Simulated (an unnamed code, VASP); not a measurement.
Ca in VASP and in the unnamed code

```xyz
4
Lattice="3.9377 0.0000 0.0000 0.0000 3.9377 0.0000 0.0000 0.0000 23.3532" Properties=species:S:1:pos:R:3 pbc="T T T"
Ca    1.9689    1.9689    7.5785
Ca    0.0000    0.0000   10.2856
Ca    1.9689    1.9689   13.0677
Ca    0.0000    0.0000   15.7747
```

Alike in both runs: functional r2SCAN; k mesh 9 × 9 × 1; occupations gaussian, width 0.1 eV; no spin polarisation.

The unnamed code relaxed the structure, and its values are those at the end. VASP's run is a single point on that final structure, the one shown.

|  | VASP | unnamed code |
| --- | --- | --- |
| version | VASP 6.6.1 | unnamed code |
| potentials or method | VASP PAW PBE potentials, release 64 (Ca_sv) | scalar-relativistic, plane waves, PAW |
| plane-wave cutoff (eV) | 520 | 500 |
| valence electrons in the cell | 40 | 40 |

|  | VASP | unnamed code | unnamed code less VASP |
| --- | --- | --- | --- |
| gap on the k mesh at the Fermi level (eV) | none | none | - |
| rms of the force components (eV/Å) | 0.006 | 0.002 | -0.0049 |
| work function, face that differs most (eV) | 2.81 | 2.81 | +0.001 |

VASP's potentials were made for PBE, not for r2SCAN. A gap of «none» marks a metal or a gap that the smearing closes. The unnamed code's warnings: xc potential rough in thin density.

Run times:

- unnamed code: 111 s of wall time on 1 thread (processor not recorded), started by `dft run input.yaml --threads 1 --pin off --max-ram 3072MiB --backend cpu --events-out ev --progress --plain --runs-dir out`.

Each time is that of a single run on a host shared with other jobs, which can slow it. The unnamed code's time covers its whole relaxation, of 3 steps. The unnamed code was a development build. These times show the scale of the cost.
